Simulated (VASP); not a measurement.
# B5Ru3 (P-6m2) in VASP: single point with PBE

Aim: the single point of B5Ru3 with PBE.

Everything below comes from runs of VASP 6.6.1. Logs are shortened: lines on timing, memory, paths and dates and some standing lists are left out, and cuts for length are marked.

## Step 1: The cell of the first run

Symmetry: P-6m2, No. 187, hexagonal system. Conventional cell: a = 4.822 Å, b = 4.822 Å, c = 6.121 Å, α = 90.00°, β = 90.00°, γ = 120.00°. Within 2.3 Å of B (site symmetry mm2) lie 4 B at 1.75 to 1.82 Å. B (site symmetry 3m) has 3 B at 1.75 Å and 3 Ru at 2.19 Å within 2.3 Å. Ru (site symmetry mm2) has 2 B at 2.19 Å and 4 Ru at 2.36 to 2.46 Å within 2.9 Å.

The cell was generated, and may not be a known phase.

## Step 2: Single point, PBE

File INCAR:

```
SYSTEM = B5Ru3
PREC = Accurate
ENCUT = 500
EDIFF = 1E-6
ISMEAR = 0
SIGMA = 0.2
LREAL = .False.
LASPH = .True.
NELM = 120
ALGO = Normal
ISIF = 2
LWAVE = .False.
LCHARG = .False.
GGA = PE
NBANDS = 38
GGA_COMPAT = .False.
```

File KPOINTS:

```
Automatic mesh
0
Gamma
  5 5 3
  0 0 0
```

File POSCAR:

```
B5Ru3
1.0
    4.8217022378      0.0000000037      0.0000000000
   -2.4108511221      4.1757166255      0.0000000000
    0.0000000000      0.0000000000      6.1208632535
B Ru
5 3
Direct
    0.1259669749      0.8740330251      0.5000000000
    0.1259669749      0.2519339498      0.5000000000
    0.7480660502      0.8740330251      0.5000000000
    0.0000000000      0.0000000000      0.7274785812
    0.0000000000      0.0000000000      0.2725214188
    0.8298163820      0.1701836180      0.0000000000
    0.8298163820      0.6596327639      0.0000000000
    0.3403672361      0.1701836180      0.0000000000
```

Potentials or basis: VASP PAW PBE potentials, release 64 (B, Ru_pv).

Launch:

```
$ cat potpaw_PBE.64/B/POTCAR potpaw_PBE.64/Ru_pv/POTCAR > POTCAR
$ mpirun -np 1 vasp_std > vasp.out
```

OUTCAR:

```text
SYSTEM = B5Ru3
   PREC = Accurate
   ENCUT = 500
   EDIFF = 1E-6
   ISMEAR = 0
   LREAL = .False.
   LASPH = .True.
   NELM = 120
   ISIF = 2
   GGA = PE

 ion  position               nearest neighbor table
   1  0.126  0.874  0.500-   4 1.75   5 1.75   2 1.82   3 1.82
   2  0.126  0.252  0.500-   4 1.75   5 1.75   1 1.82   3 1.82
   3  0.748  0.874  0.500-   4 1.75   5 1.75   2 1.82   1 1.82
   4  0.000  0.000  0.727-   2 1.75   1 1.75   3 1.75   6 2.19   7 2.19   8 2.19
   5  0.000  0.000  0.273-   2 1.75   1 1.75   3 1.75   6 2.19   7 2.19   8 2.19
   6  0.830  0.170  0.000-   4 2.19   5 2.19   7 2.36   8 2.36   7 2.46   8 2.46
   7  0.830  0.660  0.000-   4 2.19   5 2.19   6 2.36   8 2.36   6 2.46   8 2.46
   8  0.340  0.170  0.000-   4 2.19   5 2.19   7 2.36   6 2.36   7 2.46   6 2.46

  LATTYP: Found a hexagonal cell.
 ALAT       =     4.8217022378
 C/A-ratio  =     1.2694403245

  Lattice vectors:

 A1 = (   4.8217022378,   0.0000000037,   0.0000000000)
 A2 = (  -2.4108511221,   4.1757166255,   0.0000000000)
 A3 = (   0.0000000000,   0.0000000000,   6.1208632535)

Analysis of symmetry for initial positions (statically):
=====================================================================
 Subroutine PRICEL returns:
 Original cell was already a primitive cell.

 Routine SETGRP: Setting up the symmetry group for a
 hexagonal supercell.

 Subroutine GETGRP returns: Found 12 space group operations
 (whereof 12 operations were pure point group operations)
 out of a pool of 24 trial point group operations.

The static configuration has the point symmetry D_3h.

Analysis of symmetry for dynamics (positions and initial velocities):
=====================================================================
 Subroutine PRICEL returns:
 Original cell was already a primitive cell.

 Routine SETGRP: Setting up the symmetry group for a
 hexagonal supercell.

 Subroutine GETGRP returns: Found 12 space group operations
 (whereof 12 operations were pure point group operations)
 out of a pool of 24 trial point group operations.

The dynamic configuration has the point symmetry D_3h.

 Subroutine INISYM returns: Found 12 space group operations
 (whereof 12 operations are pure point group operations),
 and found     1 'primitive' translations

----------------------------------------------------------------------------------------

                                     Primitive cell

  volume of cell :     123.2378

  direct lattice vectors                    reciprocal lattice vectors
     4.821702238  0.000000004  0.000000000     0.207395635  0.119739926  0.000000000
    -2.410851122  4.175716625  0.000000000    -0.000000000  0.239479852  0.000000000
     0.000000000  0.000000000  6.120863253     0.000000000  0.000000000  0.163375648

  length of vectors
     4.821702238  4.821702238  6.120863253     0.239479852  0.239479852  0.163375648

  position of ions in fractional coordinates (direct lattice)
     0.125966975  0.874033025  0.500000000
     0.125966975  0.251933950  0.500000000
     0.748066050  0.874033025  0.500000000
     0.000000000  0.000000000  0.727478581
     0.000000000  0.000000000  0.272521419
     0.829816382  0.170183618  0.000000000
     0.829816382  0.659632764  0.000000000
     0.340367236  0.170183618  0.000000000

  ion indices of the primitive-cell ions
   primitive index   ion index
                 1           1
                 2           2
                 3           3
                 4           4
                 5           5
                 6           6
                 7           7
                 8           8

----------------------------------------------------------------------------------------

 KPOINTS: Automatic mesh

Automatic generation of k-mesh.
 Grid dimensions read from file:
 generate k-points for:    5    5    3

 Generating k-lattice:

  Cartesian coordinates                     Fractional coordinates (reciprocal lattice)
     0.041479127  0.023947985  0.000000000     0.200000000  0.000000000  0.000000000
    -0.000000000  0.047895970  0.000000000     0.000000000  0.200000000  0.000000000
     0.000000000  0.000000000  0.054458549     0.000000000  0.000000000  0.333333333

  Length of vectors
     0.047895970  0.047895970  0.054458549

  Shift w.r.t. Gamma in fractional coordinates (k-lattice)
     0.000000000  0.000000000  0.000000000

 Subroutine IBZKPT returns following result:
 ===========================================

 Found     10 irreducible k-points:

 Following reciprocal coordinates:
            Coordinates               Weight
  0.000000  0.000000  0.000000      1.000000
  0.200000  0.000000  0.000000      6.000000
  0.400000  0.000000  0.000000      6.000000
  0.200000  0.200000  0.000000      6.000000
  0.400000  0.200000  0.000000      6.000000
  0.000000  0.000000  0.333333      2.000000
  0.200000  0.000000  0.333333     12.000000
  0.400000  0.000000  0.333333     12.000000
  0.200000  0.200000  0.333333     12.000000
  0.400000  0.200000  0.333333     12.000000
   k-points           NKPTS =     10   k-points in BZ     NKDIM =     10   number of bands    NBANDS=     38
   number of dos      NEDOS =    301   number of ions     NIONS =      8
   total plane-waves  NPLWV =  62208
   dimension x,y,z NGX =    36 NGY =   36 NGZ =   48
   dimension x,y,z NGXF=    72 NGYF=   72 NGZF=   96
   ions per type =               5   3
   NGX,Y,Z   is equivalent  to a cutoff of  12.41, 12.41, 13.04 a.u.
   NGXF,Y,Z  is equivalent  to a cutoff of  24.82, 24.82, 26.07 a.u.
 SYSTEM =  B5Ru3
   PREC   = accura    normal or accurate (medium, high low for compatibility)
   ISTART =      0    job   : 0-new  1-cont  2-samecut
   ICHARG =      2    charge: 1-file 2-atom 10-const
   ISPIN  =      1    spin polarized calculation?
   LNONCOLLINEAR =      F non collinear calculations
   LSORBIT =      F    spin-orbit coupling
   LASPH  =      T    aspherical Exc in radial PAW
   ENCUT  =  500.0 eV  36.75 Ry    6.06 a.u.   8.79  8.79 11.16*2*pi/ulx,y,z
   NELM   =    120;   NELMIN=  2; NELMDL= -5     # of ELM steps
   EDIFF  = 0.1E-05   stopping-criterion for ELM
   LREAL  =      F    real-space projection
   EDIFFG = 0.1E-04   stopping-criterion for IOM
   NSW    =      0    number of steps for IOM
   IBRION =     -1    ionic relax: 0-MD 1-quasi-New 2-CG
   NFREE  =      0    steps in history (QN), initial steepest desc. (CG)
   ISIF   =      2    stress and relaxation
   ISYM   =      2    0-nonsym 1-usesym 2-fastsym
   POTIM  = 0.5000    time-step for ionic-motion
   TEBEG  =    0.0;   TEEND  =   0.0 temperature during run
   PSTRESS=    0.0 pullay stress
   NELECT =      57.0000    total number of electrons
   NUPDOWN=      -1.0000    fix difference up-down
   EMIN   =  10.00;   EMAX   =-10.00  energy-range for DOS
   EFERMI =   0.00;   METHOD = LEGACY
   ISMEAR =     0;   SIGMA  =   0.20  broadening in eV -4-tet -1-fermi 0-gaus
   EFERMI_NEDOS =   21; number of points for ismear=-14 and -15
   IALGO  =     38    algorithm
   IMIX   =      4    mixing-type and parameters
     AMIX     =   0.40;   BMIX     =  1.00
     AMIX_MAG =   1.60;   BMIX_MAG =  1.00
  volume/ion in A,a.u.               =      15.40       103.96
  Fermi-wavevector in a.u.,A,eV,Ry     =   1.266053  2.392493 21.808632  1.602889
  Thomas-Fermi vector in A             =   2.399274
   LORBIT       =      0    0 simple, 1 ext, 2 COOP (PROOUT), +10 PAW based schemes
   GGA     = PE    functional components
   LHFCALC =     F    Hartree Fock is set to
   AEXX    =    0.0000 exact exchange contribution
   IVDW    =     0    specifies the selected vdW correction
   LEPSILON=     F    determine dielectric tensor
   LRPA    =     F    only Hartree local field effects (RPA)
 non-spin polarized calculation
 Gauss-broadening in eV      SIGMA  =   0.20
  energy-cutoff  :      500.00
  volume of cell :      123.24
 maximum number of plane-waves:      3154
 NGX is ok and might be reduce to    36

 number of electron      57.0000012 magnetization

 Free energy of the ion-electron system (eV)
  ---------------------------------------------------
  ext. energy  EPLUGINS =         0.00000000
  ---------------------------------------------------
  free energy    TOTEN  =       -48.75727008 eV

  energy without entropy =      -48.59938150  energy(sigma->0) =      -48.67832579

 E-fermi :   4.3863     XC(G=0): -10.1020

 val. band max:        4.3782450629   @ k =   0.2000   0.2000   0.0000
 cond. band min:       4.3928341293   @ k =   0.0000   0.0000   0.3333
 fundamental gap:      0.0145890665
 Fermi energy:         4.3862741777

 k-point     1 :       0.0000    0.0000    0.0000
  band No.  band energies     occupation
      1     -40.0309      2.00000
      2     -38.9117      2.00000
      3     -38.9117      2.00000
      4     -38.4777      2.00000
      5     -38.2022      2.00000
      6     -38.2022      2.00000
[... 30 lines left out ...]
     37       9.3995      0.00000
     38       9.3995      0.00000

 k-point     2 :       0.2000    0.0000    0.0000
  band No.  band energies     occupation
      1     -39.9010      2.00000
      2     -38.9112      2.00000
      3     -38.8208      2.00000
      4     -38.4555      2.00000
      5     -38.2252      2.00000
      6     -38.2022      2.00000
[... 30 lines left out ...]
     37       8.6923      0.00000
     38       9.9871      0.00000

 k-point     3 :       0.4000    0.0000    0.0000
  band No.  band energies     occupation
      1     -39.6286      2.00000
      2     -38.9076      2.00000
      3     -38.5967      2.00000
      4     -38.4042      2.00000
      5     -38.3666      2.00000
      6     -38.2779      2.00000
[... 30 lines left out ...]
     37       8.1662      0.00000
[... 207 lines left out ...]
 k-point     9 :       0.2000    0.2000    0.3333
  band No.  band energies     occupation
      1     -39.6812      2.00000
      2     -38.9451      2.00000
      3     -38.6443      2.00000
      4     -38.4168      2.00000
      5     -38.3091      2.00000
      6     -38.2650      2.00000
[... 30 lines left out ...]
     37       8.2266      0.00000
     38       9.3492      0.00000

 k-point    10 :       0.4000    0.2000    0.3333
  band No.  band energies     occupation
      1     -39.4638      2.00000
      2     -39.0363      2.00000
      3     -38.5481      2.00000
      4     -38.3749      2.00000
      5     -38.3429      2.00000
      6     -38.3076      2.00000
[... 30 lines left out ...]
     37       8.1865      0.00000
     38       8.8297      0.00000

------------------------ aborting loop because EDIFF is reached ----------------------------------------

  FORCE on cell =-STRESS in cart. coord.  units (eV):
  Direction    XX          YY          ZZ          XY          YZ          ZX
  --------------------------------------------------------------------------------------
  -------------------------------------------------------------------------------------
  Total        0.2644785      0.2644785      0.1074130      0.0000000      0.0000000      0.0000000
  in kB        3.4384037      3.4384037      1.3964436      0.0000000      0.0000000      0.0000000
  external PRESSURE =       2.7577503 kB  Pullay stress =       0.0000000 kB

 VOLUME and BASIS-vectors are now :
 -----------------------------------------------------------------------------
  energy-cutoff  :      500.00
  volume of cell :      123.24
      direct lattice vectors                 reciprocal lattice vectors
     4.821702238  0.000000004  0.000000000     0.207395635  0.119739926  0.000000000
    -2.410851122  4.175716625  0.000000000    -0.000000000  0.239479852  0.000000000
     0.000000000  0.000000000  6.120863253     0.000000000  0.000000000  0.163375648

 POSITION                                       TOTAL-FORCE (eV/Angst)
 -----------------------------------------------------------------------------------
     -1.49979      3.64971      3.06043         0.053114     -0.030665      0.000000
     -0.00000      1.05200      3.06043        -0.000000      0.061330      0.000000
      1.49979      3.64971      3.06043        -0.053114     -0.030665      0.000000
      0.00000      0.00000      4.45280         0.000000      0.000000      0.067560
      0.00000      0.00000      1.66807         0.000000      0.000000     -0.067560
      3.59084      0.71064      0.00000         0.081203     -0.046883      0.000000
      2.41085      2.75444      0.00000        -0.000000      0.093766     -0.000000
      1.23086      0.71064      0.00000        -0.081203     -0.046883      0.000000
 -----------------------------------------------------------------------------------
    total drift:                               -0.000001      0.000000     -0.000000

  FREE ENERGIE OF THE ION-ELECTRON SYSTEM (eV)
  ---------------------------------------------------
  free  energy   TOTEN  =       -48.7572700792 eV

  energy  without entropy=      -48.5993815024  energy(sigma->0) =      -48.67832579
```

It took 55 s on 1 thread of Intel Xeon 8481C, shared host; peak memory 0.24 GiB.

Results:

```
Free energy            : -48.7573 eV
Pressure               : 0.3 GPa
Largest force          : 0.094 eV/Å
Band gap on the k mesh : zero (an odd number of electrons rules out a gap without spin polarisation)
```

Forces in eV/Å, atoms in the order of the input:
```
B    0.053 -0.031  0.000
B    0.000  0.061  0.000
B   -0.053 -0.031  0.000
B    0.000  0.000  0.068
B    0.000  0.000 -0.068
Ru   0.081 -0.047  0.000
Ru   0.000  0.094  0.000
Ru  -0.081 -0.047  0.000
```

Stress tensor (GPa, compression positive):
```
0.34 0.00 0.00
0.00 0.34 0.00
0.00 0.00 0.14
```

Levels at points of the mesh, in eV from the Fermi level:
```
           k point  band 25  band 26  band 27  band 28  band 29  band 30  band 31  band 32
(0.00, 0.00, 0.00)    -0.44    -0.44    -0.06    -0.06     0.64     0.71     0.71     0.73
```

Caveat: an odd number of electrons without spin polarisation forces a metal; a magnetic or distorted state may lie lower.
